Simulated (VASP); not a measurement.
# HfCo (Cm) in VASP: single point with LDA

Aim: the single point of HfCo with LDA.

Everything below comes from runs of VASP 6.6.1. Logs are shortened: lines on timing, memory, paths and dates and some standing lists are left out, and cuts for length are marked.

## Step 1: The cell of the first run

The structure is monoclinic, space group Cm (No. 8). Conventional cell: a = 18.574 Å, b = 3.077 Å, c = 3.077 Å, α = 90.00°, β = 96.34°, γ = 90.00°. Within 2.2 Å of Hf (site symmetry m) lie 1 Co at 1.62 Å. Hf (site symmetry m) has 8 Co at 2.66 Å and 6 Hf at 3.08 Å within 3.5 Å. Within 3.6 Å of Hf (site symmetry m) lie 8 Co at 2.66 Å and 7 Hf at 3.08 to 3.59 Å. Co (site symmetry m) has 1 Hf at 1.62 Å within 2.2 Å. Co (site symmetry m) has 8 Hf at 2.66 Å and 7 Co at 3.08 to 3.59 Å within 3.6 Å. Co (site symmetry m) has 8 Hf at 2.66 Å and 6 Co at 3.08 Å within 3.5 Å.

## Step 2: Single point, LDA (the part above a cut slid along it)

INCAR

```
PREC     = Accurate       # precision mode
ENCUT    = 600            # plane-wave cutoff, eV
EDIFF    = 1E-6           # SCF threshold, eV
ISMEAR   = 0              # smearing method
SIGMA    = 0.15           # smearing width, eV
LREAL    = F              # projectors in reciprocal space
LASPH    = T              # aspherical terms in the spheres
NELM     = 120            # most SCF steps
ALGO     = Normal         # electronic algorithm
ISIF     = 2              # what is computed and relaxed
LWAVE    = F              # write WAVECAR
LCHARG   = T              # write CHGCAR
GGA      = CA             # functional
LVHAR    = T            
NBANDS   = 38             # bands
ISYM     = 0            
GGA_COMPAT= F            
KPAR     = 4
```

KPOINTS

```
regular mesh
0
Gamma
  14 14 5
```

POSCAR

```
HfCo
1.0
    0.0000000000     -3.0767422011      0.0000000000
    0.0000000000      0.0000000000     -3.0767422011
    9.2302266033     -1.0255807337     -1.5383711006
Hf Co
3 3
Direct
    0.4722277778      0.4583416667      0.0833166667
    0.3611166667      0.2916750000      0.4166500000
    0.2500055556      0.1250083333      0.7499833333
   -0.3055500000      0.5416750000      0.9166500000
   -0.0833277778      0.8750083333      0.2499833333
   -0.1944388889      0.7083416667      0.5833166667
```

Potentials or basis: VASP PAW LDA potentials, release 64 (Hf_pv, Co).

Launch:

```console
cat potpaw_LDA.64/Hf_pv/POTCAR potpaw_LDA.64/Co/POTCAR > POTCAR
mpirun -np 4 vasp_std > vasp.out
```

OUTCAR:

```text
PREC = Accurate
   ENCUT = 600
   EDIFF = 1E-6
   ISMEAR = 0
   LREAL = F
   LASPH = T
   NELM = 120
   ISIF = 2
   GGA = CA
   ISYM = 0

 ion  position               nearest neighbor table
   1  0.472  0.458  0.083-   4 1.62   5 2.66   5 2.66   5 2.66   5 2.66   4 2.99   2 3.08   4 3.48
                             4 3.48   3 3.59   3 3.59
   2  0.361  0.292  0.417-   5 2.66   6 2.66   6 2.66   5 2.66   5 2.66   6 2.66   6 2.66   5 2.66
                             1 3.08   3 3.08
   3  0.250  0.125  0.750-   6 2.66   6 2.66   6 2.66   6 2.66   4 2.66   4 2.66   4 2.66   4 2.66
                             2 3.08   1 3.59   1 3.59
   4  0.694  0.542  0.917-   1 1.62   3 2.66   3 2.66   3 2.66   3 2.66   1 2.99   6 3.08   1 3.48
                             1 3.48
   5  0.917  0.875  0.250-   1 2.66   1 2.66   1 2.66   1 2.66   2 2.66   2 2.66   2 2.66   2 2.66
                             6 3.08
   6  0.806  0.708  0.583-   3 2.66   3 2.66   3 2.66   3 2.66   2 2.66   2 2.66   2 2.66   2 2.66
                             4 3.08   5 3.08

 -----------------------------------------------------------------------------
|                                                                             |
|           W    W    AA    RRRRR   N    N  II  N    N   GGGG   !!!           |
|           W    W   A  A   R    R  NN   N  II  NN   N  G    G  !!!           |
|           W    W  A    A  R    R  N N  N  II  N N  N  G       !!!           |
|           W WW W  AAAAAA  RRRRR   N  N N  II  N  N N  G  GGG   !            |
|           WW  WW  A    A  R   R   N   NN  II  N   NN  G    G                |
|           W    W  A    A  R    R  N    N  II  N    N   GGGG   !!!           |
|                                                                             |
|     The distance between some ions is very small. Please check the          |
|     nearest-neighbor list in the OUTCAR file.                               |
|     I HOPE YOU KNOW WHAT YOU ARE DOING!                                     |
|                                                                             |
 -----------------------------------------------------------------------------

IMPORTANT INFORMATION: All symmetrisations will be switched off!
NOSYMM: (Re-)initialisation of all symmetry stuff for point group C_1.

----------------------------------------------------------------------------------------

                                     Primitive cell

  volume of cell :      87.3765

  direct lattice vectors                    reciprocal lattice vectors
     0.000000000 -3.076742201  0.000000000    -0.036113234 -0.325019106  0.000000000
     0.000000000  0.000000000 -3.076742201    -0.054169851  0.000000000 -0.325019106
     9.230226603 -1.025580734 -1.538371101     0.108339702  0.000000000  0.000000000

  length of vectors
     3.076742201  3.076742201  9.413579799     0.327019243  0.329502340  0.108339702
[... 124 lines left out ...]
   EMIN   =  10.00;   EMAX   =-10.00  energy-range for DOS
   EFERMI =   0.00;   METHOD = LEGACY
   ISMEAR =     0;   SIGMA  =   0.15  broadening in eV -4-tet -1-fermi 0-gaus
   EFERMI_NEDOS =   21; number of points for ismear=-14 and -15
   IALGO  =     38    algorithm
   IMIX   =      4    mixing-type and parameters
     AMIX     =   0.40;   BMIX     =  1.00
     AMIX_MAG =   1.60;   BMIX_MAG =  1.00
  volume/ion in A,a.u.               =      14.56        98.27
  Fermi-wavevector in a.u.,A,eV,Ry     =   1.419825  2.683081 27.428039  2.015904
  Thomas-Fermi vector in A             =   2.540805
   LORBIT       =      0    0 simple, 1 ext, 2 COOP (PROOUT), +10 PAW based schemes
   GGA     = CA    functional components
   LHFCALC =     F    Hartree Fock is set to
   AEXX    =    0.0000 exact exchange contribution
   IVDW    =     0    specifies the selected vdW correction
   LEPSILON=     F    determine dielectric tensor
   LRPA    =     F    only Hartree local field effects (RPA)
 non-spin polarized calculation
 Gauss-broadening in eV      SIGMA  =   0.15
  energy-cutoff  :      600.00
  volume of cell :       87.38
 maximum number of plane-waves:      2942
 NGX is ok and might be reduce to    28
   NGX = 13   NGY = 13   NGZ = 37

 number of electron      57.0000005 magnetization

 Free energy of the ion-electron system (eV)
  ---------------------------------------------------
  ext. energy  EPLUGINS =         0.00000000
  ---------------------------------------------------
  free energy    TOTEN  =       -52.94283983 eV

  energy without entropy =      -52.88112999  energy(sigma->0) =      -52.91198491

 E-fermi :   7.6649     XC(G=0): -12.8208

 val. band max:        7.6630802824   @ k =   0.0714   0.0714   0.2000
 cond. band min:       7.6650021000   @ k =   0.4286   0.2857   0.2000
 fundamental gap:      0.0019218176
 Fermi energy:         7.6649025083

 k-point     1 :       0.0000    0.0000    0.0000
  band No.  band energies     occupation
      1     -23.4325      2.00000
      2     -22.8472      2.00000
      3     -22.5222      2.00000
      4     -22.3796      2.00000
      5     -22.3767      2.00000
      6     -22.3535      2.00000
[... 973 lines left out ...]
     37      11.3845      0.00000
     38      11.6507      0.00000

 [... further k-points ...]

------------------------ aborting loop because EDIFF is reached ----------------------------------------

  FORCE on cell =-STRESS in cart. coord.  units (eV):
  Direction    XX          YY          ZZ          XY          YZ          ZX
  --------------------------------------------------------------------------------------
  -------------------------------------------------------------------------------------
  Total       39.8908989      5.6485748      0.6947661     12.7037038     -0.0010275     -0.0004961
  in kB      731.4587267    103.5749874     12.7395652    232.9412288     -0.0188403     -0.0090970
  external PRESSURE =     282.5910931 kB  Pullay stress =       0.0000000 kB

 VOLUME and BASIS-vectors are now :
 -----------------------------------------------------------------------------
  energy-cutoff  :      600.00
  volume of cell :       87.38
      direct lattice vectors                 reciprocal lattice vectors
     0.000000000 -3.076742201  0.000000000    -0.036113234 -0.325019106  0.000000000
     0.000000000  0.000000000 -3.076742201    -0.054169851  0.000000000 -0.325019106
     9.230226603 -1.025580734 -1.538371101     0.108339702  0.000000000  0.000000000

 POSITION                                       TOTAL-FORCE (eV/Angst)
 -----------------------------------------------------------------------------------
      0.76903     -1.53837     -1.53837        23.764488      8.558397      0.000101
      3.84577     -1.53837     -1.53837        -0.379499     -0.064965     -0.000117
      6.92252     -1.53837     -1.53837        -0.492015     -0.011295     -0.000134
      8.46089     -3.07674     -3.07674       -23.713247     -8.401904     -0.000063
      2.30740     -3.07674     -3.07674         1.024773     -0.081050      0.000063
      5.38415     -3.07674     -3.07674        -0.204501      0.000818      0.000151
 -----------------------------------------------------------------------------------
    total drift:                               -0.001130     -0.000598      0.000044

  FREE ENERGIE OF THE ION-ELECTRON SYSTEM (eV)
  ---------------------------------------------------
  free  energy   TOTEN  =       -52.9428398336 eV

  energy  without entropy=      -52.8811299929  energy(sigma->0) =      -52.91198491
```

OSZICAR:

```text
N       E                     dE             d eps       ncg     rms          rms(c)
[... 24 lines left out ...]
DAV:  25    -0.529431404951E+02    0.31945E-03   -0.36614E-04 55876   0.222E-01    0.369E-01
DAV:  26    -0.529430117522E+02    0.12874E-03   -0.27394E-04 58770   0.202E-01    0.311E-01
DAV:  27    -0.529428622843E+02    0.14947E-03   -0.10712E-03 59058   0.400E-01    0.164E-01
DAV:  28    -0.529428573134E+02    0.49709E-05   -0.10181E-04 43676   0.768E-02    0.137E-01
DAV:  29    -0.529428561970E+02    0.11164E-05   -0.85333E-06 53316   0.229E-02    0.866E-02
DAV:  30    -0.529428423361E+02    0.13861E-04   -0.25943E-05 51378   0.706E-02    0.685E-02
DAV:  31    -0.529428396161E+02    0.27200E-05   -0.10431E-05 41092   0.283E-02    0.246E-02
DAV:  32    -0.529428398336E+02   -0.21752E-06   -0.91940E-07 22608   0.123E-02
   1 F= -.52942840E+02 E0= -.52911985E+02  d E =-.617098E-01
```

It took 20 min on 4 MPI ranks of Intel Xeon Platinum 8559C (Emerald Rapids), shared host; peak memory 1.5 GiB.

Results:

```
Free energy            : -52.9428 eV
Pressure               : 28.3 GPa
Largest force          : 25.259 eV/Å
Band gap on the k mesh : zero (an odd number of electrons rules out a gap without spin polarisation)
```

Forces in eV/Å, atoms in the order of the input:
```
Hf   23.764   8.558   0.000
Hf   -0.379  -0.065   0.000
Hf   -0.492  -0.011   0.000
Co  -23.713  -8.402   0.000
Co    1.025  -0.081   0.000
Co   -0.205   0.001   0.000
```

Stress tensor (GPa, compression positive):
```
73.15 23.29  0.00
23.29 10.36  0.00
 0.00  0.00  1.27
```

Caveat: the cell differs from its parent crystal (the part above a cut slid along it); atoms lie so close that the PAW spheres overlap strongly, which falsifies energies and pressures; the stress differs along the axes, from 1 to 73 GPa; spin-orbit coupling is left out, which moves the levels of the heavy elements; the run has no spin polarisation; forces of over 1 eV/Å act on the atoms, so gaps and moduli don't describe the material at rest.
